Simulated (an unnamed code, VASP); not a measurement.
Al2O3 in VASP and in the unnamed code

INCAR

```
PREC = Accurate ; ENCUT = 600
EDIFF = 1E-7 ; ISMEAR = 0
SIGMA = 0.1 ; LREAL = False
LASPH = True ; NELM = 120
ALGO = Normal ; ISIF = 3
LWAVE = False ; LCHARG = False
GGA = PE ; IBRION = 2
NSW = 90 ; EDIFFG = -0.04
GGA_COMPAT = False ; NELMIN = 4
```

Contents of KPOINTS:

```
regular mesh
0
Gamma
  6 6 6
```

Contents of POSCAR:

```
Al2O3
1.0
    2.0526288000      1.1850857900      2.4664977800
   -2.0526288000      1.1850857900      2.4664977800
    0.0000000000     -2.3701715800      2.4664977800
Al O
2 3
Direct
    0.3349770000      0.3349770000      0.3349770000
    0.6650230000      0.6650230000      0.6650230000
    0.1612730000      0.8387270000      0.5000000000
    0.5000000000      0.1612730000      0.8387270000
    0.8387270000      0.5000000000      0.1612730000
```

Input for the unnamed code:

```yaml
crystal:
  lattice:
    - [2.0526288, 1.18508579, 2.46649778]
    - [-2.0526288, 1.18508579, 2.46649778]
    - [0.0, -2.37017158, 2.46649778]
  atoms:
    - { symbol: Al, position: [0.334977, 0.334977, 0.334977] }
    - { symbol: Al, position: [0.665023, 0.665023, 0.665023] }
    - { symbol: O, position: [0.161273, 0.838727, 0.5] }
    - { symbol: O, position: [0.5, 0.161273, 0.838727] }
    - { symbol: O, position: [0.838727, 0.5, 0.161273] }
basis:
  ecutwfc: 420
kpoints:
  mp_grid: { grid: [6, 6, 6] }
hamiltonian:
  xc: pbe
scf:
  occupations: { method: gaussian, width: 0.1 }
  lower_state_search: "off"
output:
  forces: true
  stress: true
  eigenvalues: true
relax:
  adjacent_minimum: "off"
  f_tol: 0.04
  max_steps: 70
  cell: { stress_tol: 0.4 }
```

Alike in both runs: task relaxation of cell and atoms; functional PBE; k mesh 6 × 6 × 6; occupations gaussian, width 0.1 eV; no spin polarisation.

```csv
,VASP,unnamed code
version,VASP 6.6.1,unnamed code
potentials or method,"VASP PAW PBE potentials, release 64 (Al, O), cutoff 600 eV","scalar-relativistic, plane waves, PAW"
valence electrons in the cell,24,24
```

VASP gave:

```
gap on the k mesh at the Fermi level, each at its own relaxed structure (eV) : 3.38
relaxed volume (Å³/atom)                                                     : 9.17
relaxed cell length with the largest relative difference (Å)                 : 3.618
```

Question: What did the unnamed code give for the same quantities?

Answer: gap on the k mesh at the Fermi level, each at its own relaxed structure (eV): 3.37; relaxed volume (Å³/atom): 9.20; relaxed cell length with the largest relative difference (Å): 3.621.

Noted on VASP's run: the volume moved by over 15 %.

Run times:

|  | VASP | unnamed code |
| --- | --- | --- |
| wall time | not given | 27 s |
| run on | 1 core | 1 thread |
| processor | Intel Xeon 6975P-C (Granite Rapids) | Arm Neoverse V1 |
| launch command | `mpirun -np 1 vasp_std > vasp.out` | `dft run input.yaml --threads 1 --pin off --max-ram 2560MiB --backend cpu --events-out ev --progress --plain --runs-dir out` |

Each time is that of a single run on a shared host, so it is rough. The unnamed code's time covers its whole relaxation, of 11 steps. The unnamed code was a development build.
